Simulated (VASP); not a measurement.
# HfPtS4 (an interface model) in VASP: single point with PBE

Aim: the single point of HfPtS4 (an interface model) with PBE.

Program: VASP 6.6.1. These are calculated values, not measurements. Logs are shortened: lines on timing, memory, paths and dates and some standing lists are left out, and cuts for length are marked.

## Step 1: The cell of the first run

The cell holds layers of an interface, 6 atoms: a = 3.582 Å, b = 3.582 Å, c = 23.540 Å, α = 90.00°, β = 90.00°, γ = 120.00°.

## Step 2: Single point, PBE

Contents of INCAR:

```
SYSTEM = HfPtS4
ALGO     = Normal         ! electronic algorithm
DIPOL    = 0.5 0.5 0.504
EDIFF    = 1E-6           ! SCF threshold, eV
ENCUT    = 400            ! plane-wave cutoff, eV
GGA      = PE             ! functional
GGA_COMPAT= .False.      
IDIPOL   = 3            
ISIF     = 2              ! what is computed and relaxed
ISMEAR   = 0              ! smearing method
LASPH    = .True.         ! aspherical terms in the spheres
LCHARG   = .True.         ! write CHGCAR
LDIPOL   = .True.       
LELF     = .True.         ! ELF
LREAL    = .False.        ! projectors in reciprocal space
LVACPOTAV= .True.       
LVHAR    = .True.       
LWAVE    = .False.        ! write WAVECAR
NBANDS   = 31             ! bands
NELM     = 120            ! most SCF steps
NELMDL   = -8           
PREC     = Accurate       ! precision mode
SIGMA    = 0.04           ! smearing width, eV
```

Contents of KPOINTS:

```
k-points
0
Gamma
  12 12 1
  0 0 0
```

Contents of POSCAR:

```
HfPtS4
1.0
    3.5821244920      0.0000000000      0.0000000000
   -1.7910622460      3.1022108095      0.0000000000
    0.0000000000      0.0000000000     23.5400000000
S Hf Pt
4 1 1
Direct
    0.3333333333      0.6666666667      0.3217246270
    0.6666666667      0.3333333333      0.4465801820
    0.0000000000      0.0000000000      0.5731656820
    0.3333333333      0.6666666667      0.6764250931
    0.0000000000      0.0000000000      0.3841879438
    0.6666666667      0.3333333333      0.6246794288
```

Potentials or basis: VASP PAW PBE potentials, release 64 (S, Hf_pv, Pt).

On the command line:

```sh
$ cat potpaw_PBE.64/S/POTCAR potpaw_PBE.64/Hf_pv/POTCAR potpaw_PBE.64/Pt/POTCAR > POTCAR
$ mpirun -np 1 vasp_std > vasp.out
```

OUTCAR:

```text
SYSTEM = HfPtS4
   EDIFF = 1E-6
   ENCUT = 400
   GGA = PE
   ISIF = 2
   ISMEAR = 0
   LASPH = .True.
   LREAL = .False.
   NELM = 120
   NELMDL = -8
   PREC = Accurate

 ion  position               nearest neighbor table
   1  0.333  0.667  0.322-   5 2.54   5 2.54   5 2.54
   2  0.667  0.333  0.447-   5 2.54   5 2.54   5 2.54
   3  0.000  0.000  0.573-   6 2.40   6 2.40   6 2.40
   4  0.333  0.667  0.676-   6 2.40   6 2.40   6 2.40
   5  0.000  0.000  0.384-   2 2.54   2 2.54   2 2.54   1 2.54   1 2.54   1 2.54
   6  0.667  0.333  0.625-   3 2.40   3 2.40   3 2.40   4 2.40   4 2.40   4 2.40

  LATTYP: Found a hexagonal cell.
 ALAT       =     3.5821244920
 C/A-ratio  =     6.5715192346

  Lattice vectors:

 A1 = (   3.5821244920,   0.0000000000,   0.0000000000)
 A2 = (  -1.7910622460,   3.1022108095,   0.0000000000)
 A3 = (   0.0000000000,   0.0000000000,  23.5400000000)

Analysis of symmetry for initial positions (statically):
=====================================================================
 Subroutine PRICEL returns:
 Original cell was already a primitive cell.

 Routine SETGRP: Setting up the symmetry group for a
 hexagonal supercell.

 Subroutine GETGRP returns: Found  6 space group operations
 (whereof  6 operations were pure point group operations)
 out of a pool of 24 trial point group operations.

The static configuration has the point symmetry C_3v.

Analysis of symmetry for dynamics (positions and initial velocities):
=====================================================================
 Subroutine PRICEL returns:
 Original cell was already a primitive cell.

 Routine SETGRP: Setting up the symmetry group for a
 hexagonal supercell.

 Subroutine GETGRP returns: Found  6 space group operations
 (whereof  6 operations were pure point group operations)
 out of a pool of 24 trial point group operations.

The dynamic configuration has the point symmetry C_3v.

 Subroutine INISYM returns: Found  6 space group operations
 (whereof  6 operations are pure point group operations),
 and found     1 'primitive' translations

----------------------------------------------------------------------------------------

                                     Primitive cell

  volume of cell :     261.5884

  direct lattice vectors                    reciprocal lattice vectors
     3.582124492  0.000000000  0.000000000     0.279163944  0.161175378  0.000000000
    -1.791062246  3.102210809  0.000000000     0.000000000  0.322350756  0.000000000
     0.000000000  0.000000000 23.540000000     0.000000000  0.000000000  0.042480884

  length of vectors
     3.582124492  3.582124492 23.540000000     0.322350756  0.322350756  0.042480884

  position of ions in fractional coordinates (direct lattice)
     0.333333333  0.666666667  0.321724627
     0.666666667  0.333333333  0.446580182
     0.000000000  0.000000000  0.573165682
     0.333333333  0.666666667  0.676425093
     0.000000000  0.000000000  0.384187944
     0.666666667  0.333333333  0.624679429

  ion indices of the primitive-cell ions
   primitive index   ion index
                 1           1
                 2           2
                 3           3
                 4           4
                 5           5
                 6           6

----------------------------------------------------------------------------------------

 KPOINTS: k-points

Automatic generation of k-mesh.
 Grid dimensions read from file:
 generate k-points for:   12   12    1

 Generating k-lattice:

  Cartesian coordinates                     Fractional coordinates (reciprocal lattice)
     0.023263662  0.013431282  0.000000000     0.083333333  0.000000000  0.000000000
     0.000000000  0.026862563  0.000000000     0.000000000  0.083333333  0.000000000
     0.000000000  0.000000000  0.042480884     0.000000000  0.000000000  1.000000000

  Length of vectors
     0.026862563  0.026862563  0.042480884

  Shift w.r.t. Gamma in fractional coordinates (k-lattice)
     0.000000000  0.000000000  0.000000000

 Subroutine IBZKPT returns following result:
 ===========================================

 Found     19 irreducible k-points:

 Following reciprocal coordinates:
            Coordinates               Weight
  0.000000  0.000000  0.000000      1.000000
  0.083333 -0.000000  0.000000      6.000000
  0.166667 -0.000000  0.000000      6.000000
  0.250000 -0.000000  0.000000      6.000000
  0.333333 -0.000000  0.000000      6.000000
  0.416667 -0.000000  0.000000      6.000000
[... 11 lines left out ...]
  0.333333  0.250000  0.000000     12.000000
  0.333333  0.333333  0.000000      2.000000
   k-points           NKPTS =     19   k-points in BZ     NKDIM =     19   number of bands    NBANDS=     31
   number of dos      NEDOS =    301   number of ions     NIONS =      6
   total plane-waves  NPLWV =  92160
   dimension x,y,z NGX =    24 NGY =   24 NGZ =  160
   dimension x,y,z NGXF=    48 NGYF=   48 NGZF=  320
   ions per type =               4   1   1
   NGX,Y,Z   is equivalent  to a cutoff of  11.14, 11.14, 11.30 a.u.
   NGXF,Y,Z  is equivalent  to a cutoff of  22.28, 22.28, 22.60 a.u.
 SYSTEM =  HfPtS4
   PREC   = accura    normal or accurate (medium, high low for compatibility)
   ISTART =      0    job   : 0-new  1-cont  2-samecut
   ICHARG =      2    charge: 1-file 2-atom 10-const
   ISPIN  =      1    spin polarized calculation?
   LNONCOLLINEAR =      F non collinear calculations
   LSORBIT =      F    spin-orbit coupling
   LASPH  =      T    aspherical Exc in radial PAW
   ENCUT  =  400.0 eV  29.40 Ry    5.42 a.u.   5.84  5.84 38.39*2*pi/ulx,y,z
   NELM   =    120;   NELMIN=  2; NELMDL= -8     # of ELM steps
   EDIFF  = 0.1E-05   stopping-criterion for ELM
   LREAL  =      F    real-space projection
   EDIFFG = 0.1E-04   stopping-criterion for IOM
   NSW    =      0    number of steps for IOM
   IBRION =     -1    ionic relax: 0-MD 1-quasi-New 2-CG
   NFREE  =      0    steps in history (QN), initial steepest desc. (CG)
   ISIF   =      2    stress and relaxation
   ISYM   =      2    0-nonsym 1-usesym 2-fastsym
   POTIM  = 0.5000    time-step for ionic-motion
   TEBEG  =    0.0;   TEEND  =   0.0 temperature during run
   PSTRESS=    0.0 pullay stress
   NELECT =      44.0000    total number of electrons
   NUPDOWN=      -1.0000    fix difference up-down
   EMIN   =  10.00;   EMAX   =-10.00  energy-range for DOS
   EFERMI =   0.00;   METHOD = LEGACY
   ISMEAR =     0;   SIGMA  =   0.04  broadening in eV -4-tet -1-fermi 0-gaus
   EFERMI_NEDOS =   21; number of points for ismear=-14 and -15
   IALGO  =     38    algorithm
   IMIX   =      4    mixing-type and parameters
     AMIX     =   0.40;   BMIX     =  1.00
     AMIX_MAG =   1.60;   BMIX_MAG =  1.00
  volume/ion in A,a.u.               =      43.60       294.21
  Fermi-wavevector in a.u.,A,eV,Ry     =   0.903690  1.707727 11.111279  0.816656
  Thomas-Fermi vector in A             =   2.027046
   LORBIT       =      0    0 simple, 1 ext, 2 COOP (PROOUT), +10 PAW based schemes
   GGA     = PE    functional components
   LHFCALC =     F    Hartree Fock is set to
   AEXX    =    0.0000 exact exchange contribution
   IVDW    =     0    specifies the selected vdW correction
   LEPSILON=     F    determine dielectric tensor
   LRPA    =     F    only Hartree local field effects (RPA)
 non-spin polarized calculation
 Gauss-broadening in eV      SIGMA  =   0.04
  energy-cutoff  :      400.00
  volume of cell :      261.59
 maximum number of plane-waves:      4780
 NGX is ok and might be reduce to    24
   NGX = 11   NGY = 11   NGZ = 77

 dipolmoment           0.000000      0.000000     -0.000107 electrons x Angstroem

 number of electron      44.0000000 magnetization

 dipolmoment           0.000000      0.000000      0.000532 electrons x Angstroem

 Free energy of the ion-electron system (eV)
  ---------------------------------------------------
  ext. energy  EPLUGINS =         0.00000000
  ---------------------------------------------------
  free energy    TOTEN  =       -38.31298436 eV

  energy without entropy =      -38.31298436  energy(sigma->0) =      -38.31298436

 E-fermi :  -0.8915     XC(G=0):  -5.1939

 val. band max:       -1.1762037515   @ k =   0.0833   0.0833   0.0000
 cond. band min:      -0.1864017499   @ k =   0.5000  -0.0000   0.0000
 fundamental gap:      0.9898020017
 Fermi energy:        -0.8915222710

 k-point     1 :       0.0000    0.0000    0.0000
  band No.  band energies     occupation
      1     -31.9264      2.00000
      2     -31.8087      2.00000
      3     -31.8087      2.00000
      4     -15.3592      2.00000
      5     -14.2704      2.00000
      6     -13.1405      2.00000
[... 23 lines left out ...]
     30       4.3657      0.00000
     31       4.3657      0.00000

 k-point     2 :       0.0833   -0.0000    0.0000
  band No.  band energies     occupation
      1     -31.9235      2.00000
      2     -31.8237      2.00000
      3     -31.8120      2.00000
      4     -15.2744      2.00000
      5     -14.1868      2.00000
      6     -13.1565      2.00000
[... 23 lines left out ...]
     30       4.3624      0.00000
     31       4.5201      0.00000

 k-point     3 :       0.1667   -0.0000    0.0000
  band No.  band energies     occupation
      1     -31.9155      2.00000
      2     -31.8644      2.00000
      3     -31.8212      2.00000
      4     -15.0301      2.00000
      5     -13.9520      2.00000
      6     -13.2032      2.00000
[... 23 lines left out ...]
     30       4.8176      0.00000
     31       5.0222      0.00000

 k-point     4 :       0.2500   -0.0000    0.0000
  band No.  band energies     occupation
      1     -31.9204      2.00000
      2     -31.9037      2.00000
      3     -31.8337      2.00000
      4     -14.6609      2.00000
      5     -13.6204      2.00000
      6     -13.2700      2.00000
[... 465 lines left out ...]
     30       5.5962      0.00000
     31       6.4692      0.00000

 k-point    18 :       0.3333    0.2500    0.0000
  band No.  band energies     occupation
      1     -31.9877      2.00000
      2     -31.9243      2.00000
      3     -31.8784      2.00000
      4     -13.5475      2.00000
      5     -13.4512      2.00000
      6     -12.8517      2.00000
[... 23 lines left out ...]
     30       5.4574      0.00000
     31       6.6175      0.00000

 k-point    19 :       0.3333    0.3333    0.0000
  band No.  band energies     occupation
      1     -31.9605      2.00000
      2     -31.9604      2.00000
      3     -31.8770      2.00000
      4     -13.4856      2.00000
      5     -13.4457      2.00000
      6     -12.7728      2.00000
[... 23 lines left out ...]
     30       5.6352      0.00000
     31       6.6608      0.00000

------------------------ aborting loop because EDIFF is reached ----------------------------------------

  FORCE on cell =-STRESS in cart. coord.  units (eV):
  Direction    XX          YY          ZZ          XY          YZ          ZX
  --------------------------------------------------------------------------------------
  -------------------------------------------------------------------------------------
  Total        1.3027793      1.3027793      0.8801931      0.0000000      0.0000000     -0.0000000
  in kB        7.9792666      7.9792666      5.3910097      0.0000000      0.0000000     -0.0000000
  external PRESSURE =       7.1165143 kB  Pullay stress =       0.0000000 kB

 VOLUME and BASIS-vectors are now :
 -----------------------------------------------------------------------------
  energy-cutoff  :      400.00
  volume of cell :      261.59
      direct lattice vectors                 reciprocal lattice vectors
     3.582124492  0.000000000  0.000000000     0.279163944  0.161175378  0.000000000
    -1.791062246  3.102210809  0.000000000     0.000000000  0.322350756  0.000000000
     0.000000000  0.000000000 23.540000000     0.000000000  0.000000000  0.042480884

 POSITION                                       TOTAL-FORCE (eV/Angst)
 -----------------------------------------------------------------------------------
     -0.00000      2.06814      7.57340         0.000000      0.000000     -0.032878
      1.79106      1.03407     10.51250         0.000000      0.000000     -0.093673
      0.00000      0.00000     13.49232        -0.000000      0.000000      0.042026
     -0.00000      2.06814     15.92305        -0.000000      0.000000      0.061990
      0.00000      0.00000      9.04378         0.000000      0.000000     -0.049734
      1.79106      1.03407     14.70495        -0.000000     -0.000000      0.072269
 -----------------------------------------------------------------------------------
    total drift:                                0.000000      0.000000     -0.000264

  FREE ENERGIE OF THE ION-ELECTRON SYSTEM (eV)
  ---------------------------------------------------
  free  energy   TOTEN  =       -38.3129843576 eV

  energy  without entropy=      -38.3129843576  energy(sigma->0) =      -38.31298436

 vacuum level on the upper side and lower side of the slab         4.996         4.988
```

It took 2.8 min on 1 thread of Intel Xeon (Emerald Rapids), shared host; peak memory 0.34 GiB.

Results:

```
Free energy            : -38.3130 eV
Largest force          : 0.094 eV/Å
Band gap on the k mesh : 0.99 eV (least direct gap 1.65 eV)
```

Forces on the atoms (eV/Å):
```
S    0.000  0.000 -0.033
S    0.000  0.000 -0.094
S    0.000  0.000  0.042
S    0.000  0.000  0.062
Hf   0.000  0.000 -0.050
Pt   0.000  0.000  0.072
```

Caveat: spin-orbit coupling is left out, which moves the levels of the heavy elements.
